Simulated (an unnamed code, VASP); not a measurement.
## Na3WClO4 in VASP and in the unnamed code

Contents of INCAR:

```
SYSTEM = Na3WClO4
PREC = Accurate ; ENCUT = 520
EDIFF = 1E-8 ; ISMEAR = -1
SIGMA = 0.02 ; LREAL = Auto
LASPH = .TRUE. ; NELM = 150
ALGO = Normal ; ISIF = 2
LWAVE = .FALSE. ; LCHARG = .FALSE.
MAGMOM = 0 0 0 0 0 0 0 0 0 0 0 0 0 0 0 0 0 0 0 0 0 0 0 0 0 0 0 0 0 0 0 0 0 0 0 0 0 0 0 0 0 0 0 0 0 0 0 0 0 0 0 0 0 0 ; LORBIT = 11
LSORBIT = .TRUE. ; GGA_COMPAT = .FALSE.
LORBMOM = .TRUE. ; LMAXMIX = 4
GGA = PE ; LEFG = .TRUE.
NBANDS = 160 ; KPAR = 4
```

Contents of KPOINTS:

```
regular mesh
0
G
  3 3 4
  0 0 0
```

The input POSCAR:

```
Na3WClO4
1.0
    7.5181000000      0.0000000000      0.0000000000
    0.0000000000      7.5181000000      0.0000000000
    0.0000000000      0.0000000000      5.3600000000
Na W Cl O
6 2 2 8
Direct
    0.5000000000      0.0000000000      0.3583709926
    0.0000000000      0.5000000000      0.6416290074
    0.7500000000      0.2500000000      0.0000000000
    0.2500000000      0.2500000000      0.0000000000
    0.2500000000      0.7500000000      0.0000000000
    0.7500000000      0.7500000000      0.0000000000
    0.0000000000      0.0000000000      0.5000000000
    0.5000000000      0.5000000000      0.5000000000
    0.5000000000      0.0000000000      0.8419851710
    0.0000000000      0.5000000000      0.1580148290
    0.8093580869      0.0000000000      0.2988253803
    0.5000000000      0.3093580869      0.2988253803
    0.1906419131      0.0000000000      0.2988253803
    0.5000000000      0.6906419131      0.2988253803
    0.3093580869      0.5000000000      0.7011746197
    0.0000000000      0.1906419131      0.7011746197
    0.6906419131      0.5000000000      0.7011746197
    0.0000000000      0.8093580869      0.7011746197
```

Input for the unnamed code:

```yaml
crystal:
  lattice:
    - [7.5181, 0.0, 0.0]
    - [0.0, 7.5181, 0.0]
    - [0.0, 0.0, 5.36]
  atoms:
    - { symbol: Na, position: [0.5, 0.0, 0.3583709926] }
    - { symbol: Na, position: [0.0, 0.5, 0.6416290074] }
    - { symbol: Na, position: [0.75, 0.25, 0.0] }
    - { symbol: Na, position: [0.25, 0.25, 0.0] }
    - { symbol: Na, position: [0.25, 0.75, 0.0] }
    - { symbol: Na, position: [0.75, 0.75, 0.0] }
    - { symbol: W, position: [0.0, 0.0, 0.5] }
    - { symbol: W, position: [0.5, 0.5, 0.5] }
    - { symbol: Cl, position: [0.5, 0.0, 0.841985171] }
    - { symbol: Cl, position: [0.0, 0.5, 0.158014829] }
    - { symbol: O, position: [0.8093580869, 0.0, 0.2988253803] }
    - { symbol: O, position: [0.5, 0.3093580869, 0.2988253803] }
    - { symbol: O, position: [0.1906419131, 0.0, 0.2988253803] }
    - { symbol: O, position: [0.5, 0.6906419131, 0.2988253803] }
    - { symbol: O, position: [0.3093580869, 0.5, 0.7011746197] }
    - { symbol: O, position: [0.0, 0.1906419131, 0.7011746197] }
    - { symbol: O, position: [0.6906419131, 0.5, 0.7011746197] }
    - { symbol: O, position: [0.0, 0.8093580869, 0.7011746197] }
kpoints:
  mp_grid: { grid: [3, 3, 4] }
scf:
  occupations: { method: fermi_dirac, width: 0.02 }
hamiltonian:
  xc: pbe
  pseudopotentials: { kind: paw_fr }
output:
  forces: true
  stress: true
  populations: true
  efg:
    quadrupole_moments_barn: { Na: 0.104, Cl: -0.08112, O: -0.02558 }
    contact_densities: true
  write_density: true
  write_potential: true
  elf: true
  volumetric_format: npy
magnetization:
  noncollinear: true
  spin_orbit: true
```

Alike in both runs: task electric field gradients; functional PBE; k mesh 3 × 3 × 4; occupations fermi-dirac, width 0.02 eV; non-collinear spin, spin-orbit coupling.

|  | VASP | unnamed code |
| --- | --- | --- |
| version | VASP 6.6.1 | unnamed code |
| potentials or method | VASP PAW PBE potentials, release 64 (Na_pv, W_sv, Cl, O) | plane-wave PAW |
| plane-wave cutoff (eV) | 520 | 420 |
| valence electrons in the cell | 132 | 144 |

```tsv
	VASP	unnamed code	unnamed code less VASP
pressure (GPa)	2.1	1.0	-1.08
traceless stress, the component that is largest in VASP (GPa)	-0.03	-0.13	-0.100
rms of the force components (eV/Å)	0.159	0.019	-0.1400
size of Vzz on the site where it differs most (V/Å²)	99.5	110.2	+10.68
```

Atom by atom the forces differ by 0.177 eV/Å (rms over components). One of these differences is far larger than is usual between the two programs; its cause wasn't traced. VASP's potentials hold 132 valence electrons a cell and the unnamed code's 144, so a difference there can come from the potentials and not from the codes.

Run times:

- unnamed code: 156 s of wall time on 2 threads of an Arm Neoverse V1, started by `dft run input.yaml --threads 2 --pin off --max-ram 5120MiB --backend cpu --events-out ev --progress --plain --runs-dir out`.

Each time is that of a single run on a shared host, so it is rough. A run may also have computed things that aren't shown. The unnamed code was a development build.
